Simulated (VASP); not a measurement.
# GaP (F-43m) in VASP: notebook

The runs below take GaP through single point, with LDA, PBE.

Everything below comes from runs of VASP 6.6.1. Logs are shortened: lines on timing, memory, paths and dates and some standing lists are left out, and cuts for length are marked.

## Step 1: The cell of the first run

The structure is cubic, space group F-43m (No. 216). The conventional cell has a = 5.451 Å, b = 5.451 Å, c = 5.451 Å, α = 90.00°, β = 90.00°, γ = 90.00°. Within 3.1 Å of Ga (site symmetry -43m) lie 4 P at 2.36 Å. P (site symmetry -43m) has 4 Ga at 2.36 Å within 3.1 Å.

## Step 2: Single point, LDA

The input, INCAR:

```
ALGO     = Normal         # electronic algorithm
EDIFF    = 1E-6           # SCF threshold, eV
ENCUT    = 500            # plane-wave cutoff, eV
GGA      = CA             # functional
GGA_COMPAT= False        
ISIF     = 2              # what is computed and relaxed
ISMEAR   = 0              # smearing method
LASPH    = True           # aspherical terms in the spheres
LCHARG   = False          # write CHGCAR
LREAL    = False          # projectors in reciprocal space
LWAVE    = False          # write WAVECAR
NBANDS   = 16             # bands
NELM     = 120            # most SCF steps
PREC     = Accurate       # precision mode
SIGMA    = 0.01           # smearing width, eV
```

The input, KPOINTS:

```
k-points
0
Gamma
  4 4 4
```

The input, POSCAR:

```
GaP
1.0
    0.0000000000      2.7253992957      2.7253992957
    2.7253992957      0.0000000000      2.7253992957
    2.7253992957      2.7253992957      0.0000000000
Ga P
1 1
Direct
    0.0000000000      0.0000000000      0.0000000000
    0.2500000000      0.2500000000      0.2500000000
```

Potentials or basis: VASP PAW LDA potentials, release 64 (Ga_d, P).

The run is started by

```console
> cat potpaw_LDA.64/Ga_d/POTCAR potpaw_LDA.64/P/POTCAR > POTCAR
> mpirun -np 1 vasp_std > vasp.out
```

OUTCAR:

```text
EDIFF = 1E-6
   ENCUT = 500
   GGA = CA
   ISIF = 2
   ISMEAR = 0
   LASPH = True
   LREAL = False
   NELM = 120
   PREC = Accurate

 ion  position               nearest neighbor table
   1  0.000  0.000  0.000-   2 2.36   2 2.36   2 2.36   2 2.36
   2  0.250  0.250  0.250-   1 2.36   1 2.36   1 2.36   1 2.36

  LATTYP: Found a face centered cubic cell.
 ALAT       =     5.4507985914

  Lattice vectors:

 A1 = (   0.0000000000,   2.7253992957,   2.7253992957)
 A2 = (   2.7253992957,   0.0000000000,   2.7253992957)
 A3 = (   2.7253992957,   2.7253992957,   0.0000000000)

Analysis of symmetry for initial positions (statically):
=====================================================================
 Subroutine PRICEL returns:
 Original cell was already a primitive cell.

 Routine SETGRP: Setting up the symmetry group for a
 face centered cubic supercell.

 Subroutine GETGRP returns: Found 24 space group operations
 (whereof 24 operations were pure point group operations)
 out of a pool of 48 trial point group operations.

The static configuration has the point symmetry T_d .

Analysis of symmetry for dynamics (positions and initial velocities):
=====================================================================
 Subroutine PRICEL returns:
 Original cell was already a primitive cell.

 Routine SETGRP: Setting up the symmetry group for a
 face centered cubic supercell.

 Subroutine GETGRP returns: Found 24 space group operations
 (whereof 24 operations were pure point group operations)
 out of a pool of 48 trial point group operations.

The dynamic configuration has the point symmetry T_d .

 Subroutine INISYM returns: Found 24 space group operations
 (whereof 24 operations are pure point group operations),
 and found     1 'primitive' translations

----------------------------------------------------------------------------------------

                                     Primitive cell

  volume of cell :      40.4874

  direct lattice vectors                    reciprocal lattice vectors
     0.000000000  2.725399296  2.725399296    -0.183459356  0.183459356  0.183459356
     2.725399296  0.000000000  2.725399296     0.183459356 -0.183459356  0.183459356
     2.725399296  2.725399296  0.000000000     0.183459356  0.183459356 -0.183459356

  length of vectors
     3.854296647  3.854296647  3.854296647     0.317760926  0.317760926  0.317760926

  position of ions in fractional coordinates (direct lattice)
     0.000000000  0.000000000  0.000000000
     0.250000000  0.250000000  0.250000000

  ion indices of the primitive-cell ions
   primitive index   ion index
                 1           1
                 2           2

----------------------------------------------------------------------------------------

 KPOINTS: k-points

Automatic generation of k-mesh.
 Grid dimensions read from file:
 generate k-points for:    4    4    4

 Generating k-lattice:

  Cartesian coordinates                     Fractional coordinates (reciprocal lattice)
    -0.045864839  0.045864839  0.045864839     0.250000000  0.000000000  0.000000000
     0.045864839 -0.045864839  0.045864839     0.000000000  0.250000000  0.000000000
     0.045864839  0.045864839 -0.045864839     0.000000000  0.000000000  0.250000000

  Length of vectors
     0.079440231  0.079440231  0.079440231

  Shift w.r.t. Gamma in fractional coordinates (k-lattice)
     0.000000000  0.000000000  0.000000000

 Subroutine IBZKPT returns following result:
 ===========================================

 Found      8 irreducible k-points:

 Following reciprocal coordinates:
            Coordinates               Weight
  0.000000  0.000000  0.000000      1.000000
  0.250000  0.000000  0.000000      8.000000
  0.500000  0.000000  0.000000      4.000000
  0.250000  0.250000  0.000000      6.000000
  0.500000  0.250000  0.000000     24.000000
 -0.250000  0.250000  0.000000     12.000000
  0.500000  0.500000  0.000000      3.000000
 -0.250000  0.500000  0.250000      6.000000
   k-points           NKPTS =      8   k-points in BZ     NKDIM =      8   number of bands    NBANDS=     16
   number of dos      NEDOS =    301   number of ions     NIONS =      2
   total plane-waves  NPLWV =  21952
   dimension x,y,z NGX =    28 NGY =   28 NGZ =   28
   dimension x,y,z NGXF=    56 NGYF=   56 NGZF=   56
   ions per type =               1   1
   NGX,Y,Z   is equivalent  to a cutoff of  12.08, 12.08, 12.08 a.u.
   NGXF,Y,Z  is equivalent  to a cutoff of  24.15, 24.15, 24.15 a.u.
 SYSTEM =  unknown system
   PREC   = accura    normal or accurate (medium, high low for compatibility)
   ISTART =      0    job   : 0-new  1-cont  2-samecut
   ICHARG =      2    charge: 1-file 2-atom 10-const
   ISPIN  =      1    spin polarized calculation?
   LNONCOLLINEAR =      F non collinear calculations
   LSORBIT =      F    spin-orbit coupling
   LASPH  =      T    aspherical Exc in radial PAW
   ENCUT  =  500.0 eV  36.75 Ry    6.06 a.u.   7.03  7.03  7.03*2*pi/ulx,y,z
   NELM   =    120;   NELMIN=  2; NELMDL= -5     # of ELM steps
   EDIFF  = 0.1E-05   stopping-criterion for ELM
   LREAL  =      F    real-space projection
   EDIFFG = 0.1E-04   stopping-criterion for IOM
   NSW    =      0    number of steps for IOM
   IBRION =     -1    ionic relax: 0-MD 1-quasi-New 2-CG
   NFREE  =      0    steps in history (QN), initial steepest desc. (CG)
   ISIF   =      2    stress and relaxation
   ISYM   =      2    0-nonsym 1-usesym 2-fastsym
   POTIM  = 0.5000    time-step for ionic-motion
   TEBEG  =    0.0;   TEEND  =   0.0 temperature during run
   PSTRESS=    0.0 pullay stress
   NELECT =      18.0000    total number of electrons
   NUPDOWN=      -1.0000    fix difference up-down
   EMIN   =  10.00;   EMAX   =-10.00  energy-range for DOS
   EFERMI =   0.00;   METHOD = LEGACY
   ISMEAR =     0;   SIGMA  =   0.01  broadening in eV -4-tet -1-fermi 0-gaus
   EFERMI_NEDOS =   21; number of points for ismear=-14 and -15
   IALGO  =     38    algorithm
   IMIX   =      4    mixing-type and parameters
     AMIX     =   0.40;   BMIX     =  1.00
     AMIX_MAG =   1.60;   BMIX_MAG =  1.00
  volume/ion in A,a.u.               =      20.24       136.61
  Fermi-wavevector in a.u.,A,eV,Ry     =   1.249469  2.361154 21.241049  1.561173
  Thomas-Fermi vector in A             =   2.383508
   LORBIT       =      0    0 simple, 1 ext, 2 COOP (PROOUT), +10 PAW based schemes
   GGA     = CA    functional components
   LHFCALC =     F    Hartree Fock is set to
   AEXX    =    0.0000 exact exchange contribution
   IVDW    =     0    specifies the selected vdW correction
   LEPSILON=     F    determine dielectric tensor
   LRPA    =     F    only Hartree local field effects (RPA)
 non-spin polarized calculation
 Gauss-broadening in eV      SIGMA  =   0.01
  energy-cutoff  :      500.00
  volume of cell :       40.49
 maximum number of plane-waves:      1056
   NGX = 13   NGY = 13   NGZ = 13

 number of electron      18.0000016 magnetization

 Free energy of the ion-electron system (eV)
  ---------------------------------------------------
  ext. energy  EPLUGINS =         0.00000000
  ---------------------------------------------------
  free energy    TOTEN  =       -10.28891224 eV

  energy without entropy =      -10.28891224  energy(sigma->0) =      -10.28891224

 E-fermi :   4.6038     XC(G=0): -10.1509

 val. band max:        4.5522861489   @ k =   0.0000   0.0000   0.0000
 cond. band min:       6.0091678919   @ k =   0.5000   0.5000   0.0000
 fundamental gap:      1.4568817429
 Fermi energy:         4.6038277045

 k-point     1 :       0.0000    0.0000    0.0000
  band No.  band energies     occupation
      1     -10.2036      2.00000
      2     -10.2036      2.00000
      3     -10.2036      2.00000
      4     -10.1072      2.00000
      5     -10.1072      2.00000
      6      -7.9678      2.00000
[... 8 lines left out ...]
     15      14.3232      0.00000
     16      14.3232      0.00000

 k-point     2 :       0.2500    0.0000    0.0000
  band No.  band energies     occupation
      1     -10.2425      2.00000
      2     -10.1893      2.00000
      3     -10.1893      2.00000
      4     -10.1060      2.00000
      5     -10.1060      2.00000
      6      -7.1898      2.00000
[... 8 lines left out ...]
     15      13.4528      0.00000
     16      14.1760      0.00000

 k-point     3 :       0.5000    0.0000    0.0000
  band No.  band energies     occupation
      1     -10.2772      2.00000
      2     -10.1796      2.00000
      3     -10.1796      2.00000
      4     -10.0998      2.00000
      5     -10.0998      2.00000
      6      -5.8770      2.00000
[... 8 lines left out ...]
     15      16.1938      0.00000
     16      16.1938      0.00000

 k-point     4 :       0.2500    0.2500    0.0000
  band No.  band energies     occupation
      1     -10.2651      2.00000
      2     -10.1725      2.00000
      3     -10.1725      2.00000
      4     -10.1231      2.00000
      5     -10.0965      2.00000
      6      -6.9266      2.00000
[... 8 lines left out ...]
     15      15.2809      0.00000
     16      16.9518      0.00000

 k-point     5 :       0.5000    0.2500    0.0000
  band No.  band energies     occupation
      1     -10.2882      2.00000
      2     -10.1659      2.00000
      3     -10.1580      2.00000
      4     -10.1217      2.00000
      5     -10.0947      2.00000
      6      -5.5512      2.00000
[... 8 lines left out ...]
     15      16.2859      0.00000
     16      17.6048      0.00000

 k-point     6 :      -0.2500    0.2500    0.0000
  band No.  band energies     occupation
      1     -10.2718      2.00000
      2     -10.1758      2.00000
      3     -10.1707      2.00000
      4     -10.1086      2.00000
      5     -10.1054      2.00000
      6      -6.0725      2.00000
[... 8 lines left out ...]
     15      15.4258      0.00000
     16      17.7200      0.00000

 k-point     7 :       0.5000    0.5000    0.0000
  band No.  band energies     occupation
      1     -10.3126      2.00000
      2     -10.1425      2.00000
      3     -10.1398      2.00000
      4     -10.1398      2.00000
      5     -10.0857      2.00000
      6      -4.9509      2.00000
[... 8 lines left out ...]
     15      16.9709      0.00000
     16      17.4574      0.00000

 k-point     8 :      -0.2500    0.5000    0.2500
  band No.  band energies     occupation
      1     -10.2926      2.00000
      2     -10.1668      2.00000
      3     -10.1451      2.00000
      4     -10.1223      2.00000
      5     -10.0985      2.00000
      6      -4.8548      2.00000
[... 8 lines left out ...]
     15      16.3822      0.00000
     16      18.2128      0.00000

------------------------ aborting loop because EDIFF is reached ----------------------------------------

  FORCE on cell =-STRESS in cart. coord.  units (eV):
  Direction    XX          YY          ZZ          XY          YZ          ZX
  --------------------------------------------------------------------------------------
  -------------------------------------------------------------------------------------
  Total       -0.5812040     -0.5812040     -0.5812040      0.0000000      0.0000000      0.0000000
  in kB      -22.9995208    -22.9995208    -22.9995208      0.0000000      0.0000000      0.0000000
  external PRESSURE =     -22.9995208 kB  Pullay stress =       0.0000000 kB

 VOLUME and BASIS-vectors are now :
 -----------------------------------------------------------------------------
  energy-cutoff  :      500.00
  volume of cell :       40.49
      direct lattice vectors                 reciprocal lattice vectors
     0.000000000  2.725399296  2.725399296    -0.183459356  0.183459356  0.183459356
     2.725399296  0.000000000  2.725399296     0.183459356 -0.183459356  0.183459356
     2.725399296  2.725399296  0.000000000     0.183459356  0.183459356 -0.183459356

 POSITION                                       TOTAL-FORCE (eV/Angst)
 -----------------------------------------------------------------------------------
      0.00000      0.00000      0.00000         0.000000      0.000000      0.000000
      1.36270      1.36270      1.36270        -0.000000     -0.000000     -0.000000
 -----------------------------------------------------------------------------------
    total drift:                                0.000001      0.000001      0.000001

  FREE ENERGIE OF THE ION-ELECTRON SYSTEM (eV)
  ---------------------------------------------------
  free  energy   TOTEN  =       -10.2889122368 eV

  energy  without entropy=      -10.2889122368  energy(sigma->0) =      -10.28891224
```

Run time: 3.2 s. Hardware: 1 thread of Intel Xeon 8481C, shared host; peak memory 0.13 GiB.

Results:

- Free energy: -10.2889 eV
- Pressure: -2.3 GPa
- Band gap on the k mesh: 1.46 eV (least direct gap 1.62 eV)

Caveat: the k points lie up to 0.50 Å⁻¹ apart. A k mesh can miss the band edges.

## Step 3: Single point, PBE

The input, INCAR:

```
ALGO = Normal
EDIFF = 1E-6
ENCUT = 500
GGA = PE
GGA_COMPAT = F
ISIF = 2
ISMEAR = 0
LASPH = T
LCHARG = T
LELF = T
LREAL = F
LVHAR = T
LWAVE = F
NBANDS = 16
NELM = 120
PREC = Accurate
SIGMA = 0.01
```

KPOINTS is that of step 2.

POSCAR is that of step 2.

Potentials or basis: VASP PAW PBE potentials, release 64 (Ga_d, P).

The run is started by

```console
> cat potpaw_PBE.64/Ga_d/POTCAR potpaw_PBE.64/P/POTCAR > POTCAR
> mpirun -np 1 vasp_std > vasp.out
```

Wall time 9.2 s (1 thread of Intel Xeon 8481C, shared host); peak memory 0.15 GiB.

Results (log left out):

```yaml
Free_energy: -8.9761 eV
Pressure: 2.8 GPa
Band_gap_on_the_k_mesh: 1.63 eV (least direct gap 1.82 eV)
```

Levels at points of the mesh, in eV from the valence-band top:
```tsv
k point	band 7	band 8	band 9	band 10	band 11	band 12
(0.00, 0.00, 0.00)	0.00	0.00	0.00	1.82	3.86	3.86
(0.50, 0.00, 0.00)	-6.65	-1.12	-1.12	1.65	4.69	4.69
(0.50, 0.50, 0.00)	-6.78	-2.69	-2.69	1.63	1.80	10.58
```

Caveat: the k points lie up to 0.50 Å⁻¹ apart.
